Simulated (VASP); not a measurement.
# Al2O3 (R-3c) in VASP: relaxation of cell and atoms with PBE+D3(BJ)

Aim: the relaxation of cell and atoms of Al2O3 with PBE+D3(BJ).

Everything below comes from runs of VASP 6.6.1. Logs are shortened: lines on timing, memory, paths and dates and some standing lists are left out, and cuts for length are marked.

## Step 1: The cell of the first run

It takes space group R-3c (No. 167, trigonal). Conventional cell: a = 4.780 Å, b = 4.780 Å, c = 13.020 Å, α = 90.00°, β = 90.00°, γ = 120.00°. Within 2.5 Å of Al (site symmetry 3) lie 6 O at 1.86 to 1.98 Å. O (site symmetry 2) has 4 Al at 1.86 to 1.98 Å and 12 O at 2.54 to 2.88 Å within 2.9 Å.

## Step 2: Relaxation of cell and atoms, PBE+D3(BJ)

File INCAR:

```
SYSTEM = Al2O3
  PREC = Accurate
  ENCUT = 600
  EDIFF = 1E-7
  ISMEAR = 0
  SIGMA = 0.02
  LREAL = .False.
  LASPH = .True.
  NELM = 120
  ALGO = Normal
  ISIF = 3
  LWAVE = .False.
  LCHARG = .False.
  GGA = PE
  IVDW = 12
  IBRION = 2
  NSW = 100
  EDIFFG = -0.002
  GGA_COMPAT = .False.
  NELMIN = 4
```

File KPOINTS:

```
Automatic mesh
0
Gamma
  6 6 6
  0 0 0
```

File POSCAR:

```
Al2O3
1.0
    2.3900000000      1.3798671000      4.3400000000
   -2.3900000000      1.3798671000      4.3400000000
    0.0000000000     -2.7597343000      4.3400000000
Al O
4 6
Direct
    0.3523000000      0.3523000000      0.3523000000
    0.1477000000      0.1477000000      0.1477000000
    0.6477000000      0.6477000000      0.6477000000
    0.8523000000      0.8523000000      0.8523000000
    0.5564000000      0.9436000000      0.2500000000
    0.2500000000      0.5564000000      0.9436000000
    0.9436000000      0.2500000000      0.5564000000
    0.4436000000      0.0564000000      0.7500000000
    0.7500000000      0.4436000000      0.0564000000
    0.0564000000      0.7500000000      0.4436000000
```

Potentials or basis: VASP PAW PBE potentials, release 64 (Al, O).

Launch:

```
$ cat potpaw_PBE.64/Al/POTCAR potpaw_PBE.64/O/POTCAR > POTCAR
$ mpirun -np 1 vasp_std > vasp.out
```

OUTCAR:

```text
SYSTEM = Al2O3
   PREC = Accurate
   ENCUT = 600
   EDIFF = 1E-7
   ISMEAR = 0
   LREAL = .False.
   LASPH = .True.
   NELM = 120
   ISIF = 3
   GGA = PE
   IVDW = 12
   IBRION = 2
   NSW = 100
   EDIFFG = -0.002
   NELMIN = 4
 IVDW          = 12

 ion  position               nearest neighbor table
   1  0.352  0.352  0.352-   9 1.86   8 1.86  10 1.86   7 1.98   5 1.98   6 1.98   2 2.66   3 2.80
                             3 2.80   3 2.80   2 3.23   2 3.23   2 3.23
   2  0.148  0.148  0.148-  10 1.86   8 1.86   9 1.86   6 1.98   5 1.98   7 1.98   1 2.66   4 2.80
                             4 2.80   4 2.80   1 3.23   1 3.23   1 3.23
   3  0.648  0.648  0.648-   6 1.86   5 1.86   7 1.86  10 1.98   8 1.98   9 1.98   4 2.66   1 2.80
                             1 2.80   1 2.80   4 3.23   4 3.23   4 3.23
   4  0.852  0.852  0.852-   7 1.86   5 1.86   6 1.86   9 1.98   8 1.98  10 1.98   3 2.66   2 2.80
                             2 2.80   2 2.80   3 3.23   3 3.23   3 3.23
   5  0.556  0.944  0.250-   3 1.86   4 1.86   1 1.98   2 1.98
   6  0.250  0.556  0.944-   3 1.86   4 1.86   2 1.98   1 1.98
   7  0.944  0.250  0.556-   4 1.86   3 1.86   1 1.98   2 1.98
   8  0.444  0.056  0.750-   1 1.86   2 1.86   3 1.98   4 1.98
   9  0.750  0.444  0.056-   1 1.86   2 1.86   4 1.98   3 1.98
  10  0.056  0.750  0.444-   2 1.86   1 1.86   3 1.98   4 1.98

  LATTYP: Found a trigonal (rhomboedric) cell.
 ALAT       =     5.1431248491
 COS(alpha) =     0.5681114766

  Lattice vectors:

 A1 = (   2.3900000000,   1.3798671000,   4.3400000000)
 A2 = (  -2.3900000000,   1.3798671000,   4.3400000000)
 A3 = (   0.0000000000,  -2.7597343000,   4.3400000000)

Analysis of symmetry for initial positions (statically):
=====================================================================
 Subroutine PRICEL returns:
 Original cell was already a primitive cell.

 Routine SETGRP: Setting up the symmetry group for a
 trigonal (rhombohedral) supercell.

 Subroutine GETGRP returns: Found 12 space group operations
 (whereof  6 operations were pure point group operations)
 out of a pool of 12 trial point group operations.

The static configuration has the point symmetry S_6 .
 The point group associated with its full space group is D_3d.

Analysis of symmetry for dynamics (positions and initial velocities):
=====================================================================
 Subroutine PRICEL returns:
 Original cell was already a primitive cell.

 Routine SETGRP: Setting up the symmetry group for a
 trigonal (rhombohedral) supercell.

 Subroutine GETGRP returns: Found 12 space group operations
 (whereof  6 operations were pure point group operations)
 out of a pool of 12 trial point group operations.

The dynamic configuration has the point symmetry S_6 .
 The point group associated with its full space group is D_3d.

 Subroutine INISYM returns: Found 12 space group operations
 (whereof  6 operations are pure point group operations),
 and found     1 'primitive' translations

----------------------------------------------------------------------------------------

                                     Primitive cell

  volume of cell :      85.8769

  direct lattice vectors                    reciprocal lattice vectors
     2.390000000  1.379867100  4.340000000     0.209205021  0.120784576  0.076804916
    -2.390000000  1.379867100  4.340000000    -0.209205021  0.120784576  0.076804916
     0.000000000 -2.759734300  4.340000000     0.000000000 -0.241569152  0.076804914

  length of vectors
     5.143124849  5.143124849  5.143124868     0.253485009  0.253485009  0.253485009

  position of ions in fractional coordinates (direct lattice)
     0.352300000  0.352300000  0.352300000
     0.147700000  0.147700000  0.147700000
     0.647700000  0.647700000  0.647700000
     0.852300000  0.852300000  0.852300000
     0.556400000  0.943600000  0.250000000
     0.250000000  0.556400000  0.943600000
     0.943600000  0.250000000  0.556400000
     0.443600000  0.056400000  0.750000000
     0.750000000  0.443600000  0.056400000
     0.056400000  0.750000000  0.443600000

  ion indices of the primitive-cell ions
   primitive index   ion index
                 1           1
                 2           2
                 3           3
                 4           4
                 5           5
                 6           6
                 7           7
                 8           8
                 9           9
                10          10

----------------------------------------------------------------------------------------

 KPOINTS: Automatic mesh

Automatic generation of k-mesh.
 Grid dimensions read from file:
 generate k-points for:    6    6    6

 Generating k-lattice:

  Cartesian coordinates                     Fractional coordinates (reciprocal lattice)
     0.034867503  0.020130763  0.012800819     0.166666667  0.000000000 -0.000000000
    -0.034867503  0.020130763  0.012800819     0.000000000  0.166666667 -0.000000000
     0.000000000 -0.040261525  0.012800819    -0.000000000 -0.000000000  0.166666667

  Length of vectors
     0.042247501  0.042247501  0.042247502

  Shift w.r.t. Gamma in fractional coordinates (k-lattice)
     0.000000000  0.000000000  0.000000000

 Subroutine IBZKPT returns following result:
 ===========================================

 Found     32 irreducible k-points:

 Following reciprocal coordinates:
            Coordinates               Weight
  0.000000  0.000000  0.000000      1.000000
  0.166667 -0.000000  0.000000      6.000000
  0.333333 -0.000000  0.000000      6.000000
  0.500000  0.000000  0.000000      3.000000
  0.166667  0.166667  0.000000      6.000000
  0.333333  0.166667  0.000000     12.000000
[... 16 lines left out ...]
  0.500000  0.500000  0.166667      6.000000
 -0.333333  0.500000  0.166667     12.000000
 [... further k-points ...]
   k-points           NKPTS =     32   k-points in BZ     NKDIM =     32   number of bands    NBANDS=     30
   number of dos      NEDOS =    301   number of ions     NIONS =     10
   total plane-waves  NPLWV =  74088
   dimension x,y,z NGX =    42 NGY =   42 NGZ =   42
   dimension x,y,z NGXF=    84 NGYF=   84 NGZF=   84
   ions per type =               4   6
   NGX,Y,Z   is equivalent  to a cutoff of  13.58, 13.58, 13.58 a.u.
   NGXF,Y,Z  is equivalent  to a cutoff of  27.15, 27.15, 27.15 a.u.
 SYSTEM =  Al2O3
   PREC   = accura    normal or accurate (medium, high low for compatibility)
   ISTART =      0    job   : 0-new  1-cont  2-samecut
   ICHARG =      2    charge: 1-file 2-atom 10-const
   ISPIN  =      1    spin polarized calculation?
   LNONCOLLINEAR =      F non collinear calculations
   LSORBIT =      F    spin-orbit coupling
   LASPH  =      T    aspherical Exc in radial PAW
   ENCUT  =  600.0 eV  44.10 Ry    6.64 a.u.  10.27 10.27 10.27*2*pi/ulx,y,z
   NELM   =    120;   NELMIN=  4; NELMDL= -5     # of ELM steps
   EDIFF  = 0.1E-06   stopping-criterion for ELM
   LREAL  =      F    real-space projection
   EDIFFG = -.2E-02   stopping-criterion for IOM
   NSW    =    100    number of steps for IOM
   IBRION =      2    ionic relax: 0-MD 1-quasi-New 2-CG
   NFREE  =      1    steps in history (QN), initial steepest desc. (CG)
   ISIF   =      3    stress and relaxation
   ISYM   =      2    0-nonsym 1-usesym 2-fastsym
   POTIM  = 0.5000    time-step for ionic-motion
   TEBEG  =    0.0;   TEEND  =   0.0 temperature during run
   PSTRESS=    0.0 pullay stress
   NELECT =      48.0000    total number of electrons
   NUPDOWN=      -1.0000    fix difference up-down
   EMIN   =  10.00;   EMAX   =-10.00  energy-range for DOS
   EFERMI =   0.00;   METHOD = LEGACY
   ISMEAR =     0;   SIGMA  =   0.02  broadening in eV -4-tet -1-fermi 0-gaus
   EFERMI_NEDOS =   21; number of points for ismear=-14 and -15
   IALGO  =     38    algorithm
   IMIX   =      4    mixing-type and parameters
     AMIX     =   0.40;   BMIX     =  1.00
     AMIX_MAG =   1.60;   BMIX_MAG =  1.00
  volume/ion in A,a.u.               =       8.59        57.95
  Fermi-wavevector in a.u.,A,eV,Ry     =   1.348538  2.548367 24.742940  1.818555
  Thomas-Fermi vector in A             =   2.476199
   LORBIT       =      0    0 simple, 1 ext, 2 COOP (PROOUT), +10 PAW based schemes
   GGA     = PE    functional components
   LHFCALC =     F    Hartree Fock is set to
   AEXX    =    0.0000 exact exchange contribution
   IVDW    =    12    specifies the selected vdW correction
   LEPSILON=     F    determine dielectric tensor
   LRPA    =     F    only Hartree local field effects (RPA)
 conjugate gradient relaxation of ions
 non-spin polarized calculation
 Gauss-broadening in eV      SIGMA  =   0.02
  energy-cutoff  :      600.00
  volume of cell :       85.88
 maximum number of plane-waves:      2916
 NGX is ok and might be reduce to    42

--------------------------------------- Ionic step        1  -------------------------------------------

 number of electron      48.0000003 magnetization

 Free energy of the ion-electron system (eV)
  ---------------------------------------------------
  ext. energy  EPLUGINS =         0.00000000
  ---------------------------------------------------
  free energy    TOTEN  =       -74.80619664 eV

  energy without entropy =      -74.80619664  energy(sigma->0) =      -74.80619664

------------------------ aborting loop because EDIFF is reached ----------------------------------------

 Edisp (eV)   -2.34309

 E8    (eV) :    -0.8847

  FORCE on cell =-STRESS in cart. coord.  units (eV):
  Direction    XX          YY          ZZ          XY          YZ          ZX
  --------------------------------------------------------------------------------------
  -------------------------------------------------------------------------------------
  Total      -0.16026    -0.16026     0.00744     0.00000    -0.00000     0.00000
  in kB      -2.98989    -2.98989     0.13876     0.00000    -0.00000     0.00000
  external pressure =       -1.95 kB  Pullay stress =        0.00 kB
[... 221 lines left out ...]
  energy  without entropy=      -77.1495564040  energy(sigma->0) =      -77.14955640

--------------------------------------- Ionic step        6  -------------------------------------------

 number of electron      48.0000002 magnetization

 Free energy of the ion-electron system (eV)
  ---------------------------------------------------
  ext. energy  EPLUGINS =         0.00000000
  ---------------------------------------------------
  free energy    TOTEN  =       -74.80453403 eV

  energy without entropy =      -74.80453403  energy(sigma->0) =      -74.80453403

 E-fermi :   6.1191     XC(G=0): -11.6393

 val. band max:        6.0357683858   @ k =   0.0000   0.0000   0.0000
 cond. band min:      12.1339304026   @ k =   0.0000   0.0000   0.0000
 fundamental gap:      6.0981620167
 Fermi energy:         6.1190670972

 k-point     1 :       0.0000    0.0000    0.0000
  band No.  band energies     occupation
      1     -13.1397      2.00000
      2     -10.8379      2.00000
      3     -10.5684      2.00000
      4     -10.5684      2.00000
      5     -10.2547      2.00000
      6     -10.2547      2.00000
[... 781 lines left out ...]
     29      16.4312      0.00000
     30      17.1450      0.00000

 [... further k-points ...]

------------------------ aborting loop because EDIFF is reached ----------------------------------------

 Edisp (eV)   -2.34503

 E8    (eV) :    -0.8855

  FORCE on cell =-STRESS in cart. coord.  units (eV):
  Direction    XX          YY          ZZ          XY          YZ          ZX
  --------------------------------------------------------------------------------------
  -------------------------------------------------------------------------------------
  Total       0.00002     0.00002    -0.00076     0.00000     0.00000     0.00000
  in kB       0.00036     0.00036    -0.01410     0.00000     0.00000     0.00000
  external pressure =       -0.00 kB  Pullay stress =        0.00 kB
[... 25 lines left out ...]
  FREE ENERGIE OF THE ION-ELECTRON SYSTEM (eV)
  ---------------------------------------------------
  free  energy   TOTEN  =       -77.1495605314 eV

  energy  without entropy=      -77.1495605314  energy(sigma->0) =      -77.14956053

 reached required accuracy - stopping structural energy minimisation
```

Wall time 8 min (1 thread of Oxide Virtual Turin-like, shared host); peak memory 0.29 GiB.

What came out:

```
Free energy                           : -77.1496 eV
Relaxed volume                        : 8.58 Å³/atom
Relaxed cell                          : a = 5.144 Å, b = 5.144 Å, c = 5.144 Å, α = 55.33°, β = 55.33°, γ = 55.33°
Space group after relaxing (to 0.1 Å) : R-3c (No. 167)
Energy gained by relaxing             : 0.0 meV/atom
Ionic steps                           : 6
Pressure after relaxing               : 0.0 GPa
Band gap on the k mesh                : 6.10 eV
Dispersion energy per atom            : -0.235 eV
```

Step by step:
```tsv
step	energy change (eV)	largest force (eV/Å)	pressure (GPa)	volume (Å³)
1	0.0000	0.0327	-0.19	85.88
2	-0.0002	0.0105	0.17	85.75
3	-0.0002	0.0136	0.13	85.76
4	-0.0003	0.0052	-0.01	85.81
5	-0.0003	0.0052	-0.01	85.81
6	-0.0003	0.0004	0.00	85.81
```

Final structure:
```yaml
crystal:
  lattice:
    - [2.38840, 1.37894, 4.34236]
    - [-2.38840, 1.37894, 4.34236]
    - [0.00000, -2.75789, 4.34236]
  atoms:
    - { symbol: Al, position: [0.35211, 0.35211, 0.35211] }
    - { symbol: Al, position: [0.14789, 0.14789, 0.14789] }
    - { symbol: Al, position: [0.64789, 0.64789, 0.64789] }
    - { symbol: Al, position: [0.85211, 0.85211, 0.85211] }
    - { symbol: O, position: [0.55640, 0.94360, 0.25000] }
    - { symbol: O, position: [0.25000, 0.55640, 0.94360] }
    - { symbol: O, position: [0.94360, 0.25000, 0.55640] }
    - { symbol: O, position: [0.44360, 0.05640, 0.75000] }
    - { symbol: O, position: [0.75000, 0.44360, 0.05640] }
    - { symbol: O, position: [0.05640, 0.75000, 0.44360] }
```

Levels at points of the mesh, in eV from the valence-band top:
| k point | band 20 | band 21 | band 22 | band 23 | band 24 | band 25 | band 26 | band 27 | band 28 | band 29 |
| --- | --- | --- | --- | --- | --- | --- | --- | --- | --- | --- |
| (0.00, 0.00, 0.00) | -0.49 | -0.49 | -0.05 | -0.05 | 0.00 | 6.10 | 9.05 | 10.62 | 11.45 | 11.45 |
| (0.50, 0.00, 0.00) | -1.32 | -0.90 | -0.90 | -0.27 | -0.27 | 9.36 | 9.36 | 9.54 | 9.54 | 11.72 |
| (0.50, 0.50, 0.00) | -1.29 | -1.01 | -0.91 | -0.73 | -0.25 | 9.58 | 9.61 | 9.83 | 10.32 | 11.07 |
| (0.50, 0.50, 0.50) | -1.98 | -0.38 | -0.38 | -0.38 | -0.38 | 8.57 | 8.57 | 11.01 | 11.01 | 12.35 |
